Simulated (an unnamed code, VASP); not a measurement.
Two plane-wave programs on TaSi2

The input POSCAR:

```
TaSi2
1.0
    4.8516670524      0.0000000000      0.0000000000
   -2.4258335262      4.1395733183      0.0000000000
    0.0000000000      0.0000000000      6.5547553971
Ta Si
3 6
Direct
    0.5000000000      0.0000000000      0.0000000000
    0.5000000000      0.5000000000      0.6666666667
    0.0000000000      0.5000000000      0.3333333333
    0.1582725697      0.3165451394      0.0000000000
    0.8417274303      0.1582725697      0.6666666667
    0.6834548606      0.8417274303      0.3333333333
    0.8417274303      0.6834548606      0.0000000000
    0.1582725697      0.8417274303      0.6666666667
    0.3165451394      0.1582725697      0.3333333333
```

INCAR.step1

```
PREC = Accurate
ENCUT = 520
ISMEAR = 0
SIGMA = 0.15
LREAL = F
LASPH = T
NELM = 80
NBANDS = 38
GGA = PE
ALGO = Normal
EDIFF = 1E-4
LWAVE = T
LCHARG = F
KPAR = 4
```

INCAR.step2

```
PREC = Accurate
ENCUT = 520
EDIFF = 1E-6
ISMEAR = 0
SIGMA = 0.15
LREAL = F
LASPH = T
NELM = 80
ALGO = Normal
ISIF = 2
LWAVE = F
LCHARG = T
METAGGA = R2SCAN
LMIXTAU = T
LVHAR = T
NBANDS = 38
ISTART = 1
KPAR = 4
```

The input KPOINTS:

```
regular mesh
0
Gamma
  12 12 6
```

Input for the unnamed code:

```yaml
crystal:
  lattice:
    - [4.8516670524, 0.0, 0.0]
    - [-2.4258335262, 4.1395733183, 0.0]
    - [0.0, 0.0, 6.5547553971]
  atoms:
    - { symbol: Ta, position: [0.5, 0.0, 0.0] }
    - { symbol: Ta, position: [0.5, 0.5, 0.6666666667] }
    - { symbol: Ta, position: [0.0, 0.5, 0.3333333333] }
    - { symbol: Si, position: [0.1582725697, 0.3165451394, 0.0] }
    - { symbol: Si, position: [0.8417274303, 0.1582725697, 0.6666666667] }
    - { symbol: Si, position: [0.6834548606, 0.8417274303, 0.3333333333] }
    - { symbol: Si, position: [0.8417274303, 0.6834548606, 0.0] }
    - { symbol: Si, position: [0.1582725697, 0.8417274303, 0.6666666667] }
    - { symbol: Si, position: [0.3165451394, 0.1582725697, 0.3333333333] }
basis:
  ecutwfc: 500
kpoints:
  mp_grid: { grid: [12, 12, 6] }
hamiltonian:
  xc: r2scan
scf:
  occupations: { method: gaussian, width: 0.15 }
output:
  forces: true
  stress: true
  eigenvalues: true
```

Change from the starting cell: strain +0.0150 x Voigt [1, 0, 0, 0, 0, 0], atoms carried along.

Alike in both runs: task single point; functional r2SCAN; k mesh 12 × 12 × 6; occupations gaussian, width 0.15 eV; no spin polarisation.

|  | VASP | unnamed code |
| --- | --- | --- |
| version | VASP 6.6.1 | unnamed code |
| potentials or method | VASP PAW PBE potentials, release 64 (Ta_pv, Si) | scalar-relativistic, plane waves, PAW |
| plane-wave cutoff (eV) | 520 | 500 |
| valence electrons in the cell | 57 | 63 |

```tsv
	VASP	unnamed code	unnamed code less VASP
gap on the k mesh at the Fermi level (eV)	none	none	-
pressure (GPa)	-2.3	-2.6	-0.28
traceless stress, the component that is largest in VASP (GPa)	-2.90	-2.94	-0.046
rms of the force components (eV/Å)	0.030	0.029	-0.0012
```

VASP's potentials were made for PBE, not for r2SCAN. Atom by atom the forces differ by 0.004 eV/Å (rms over components). A gap of «none» marks a metal or a gap that the smearing closes. The functional is the same, so the differences come from potentials, cutoffs and numerics. VASP's potentials hold 57 valence electrons a cell and the unnamed code's 63, so a difference there can come from the potentials and not from the codes.

Spin-orbit coupling is off throughout.

Cost of the runs:

- unnamed code: 207 s of wall time on 2 threads of an Arm Neoverse N1, started by `dft run input.yaml --threads 2 --pin off --max-ram 5120MiB --backend cpu --events-out ev --progress --plain --runs-dir out`.

Each run was timed once on a host shared with other jobs, which can slow it. A run may also have computed things that aren't shown. The unnamed code was a development build. These times show the scale of the cost.
